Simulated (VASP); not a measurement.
InGaSe:

```xyz
3
Lattice="4.5301 0.0000 0.0000 -2.2651 3.9232 0.0000 0.0000 0.0000 4.4906" Properties=species:S:1:pos:R:3 pbc="T T T"
In    2.2651    1.3077    0.0000
Ga    0.0000    2.6155    2.2453
Se    0.0000    0.0000    2.2453
```

The cell was generated, and may not be a known phase.

```yaml
Program: VASP 6.6.1
Task: relaxation of cell and atoms
Functional: PBE
Potentials_or_basis: VASP PAW PBE potentials, release 64 (In_d, Ga_d, Se)
Cutoff: 500 eV
k_mesh: 4 × 4 × 3
Occupations: gaussian, width 0.15 eV
Spin: no spin polarisation
```

At the start: pressure 1.0 GPa; volume 26.60 Å³/atom.

Task: Where does the relaxation end?

Result: Over 7 steps the energy falls by 11.0 meV/atom and the volume is 26.65 Å³/atom (+0.2 %); space group P-6m2 (No. 187, to 0.1 Å) before and after.

The path:
```
step  energy change (eV)  largest force (eV/Å)  pressure (GPa)  volume (Å³)
   1              0.0000                0.0000            0.97        79.81
   2             -0.0118                0.0000           -0.01        81.68
   3             -0.0126                0.0000           -0.34        82.36
   4             -0.0165                0.0000           -0.33        82.01
   5             -0.0278                0.0000           -0.38        80.93
   6             -0.0267                0.0000           -0.37        78.63
   7             -0.0329                0.0000           -0.41        79.94
```

Final structure:
```
In Ga Se
1.0
     4.66865    0.00000    0.00000
    -2.33433    4.04317    0.00000
     0.00000    0.00000    4.23514
In Ga Se
1 1 1
Direct
  0.66667 0.33333 0.00000
  0.33333 0.66667 0.50000
  0.00000 0.00000 0.50000
```

Caveat: the k points lie up to 0.49 Å⁻¹ apart in the final cell.

Cost: the PBE cell relaxation behind this (3 atoms in its input) took 1.7 min on one MPI rank of Intel Xeon (Emerald Rapids). Command: `mpirun -np 1 vasp_std > vasp.out`. The host was shared with other jobs.
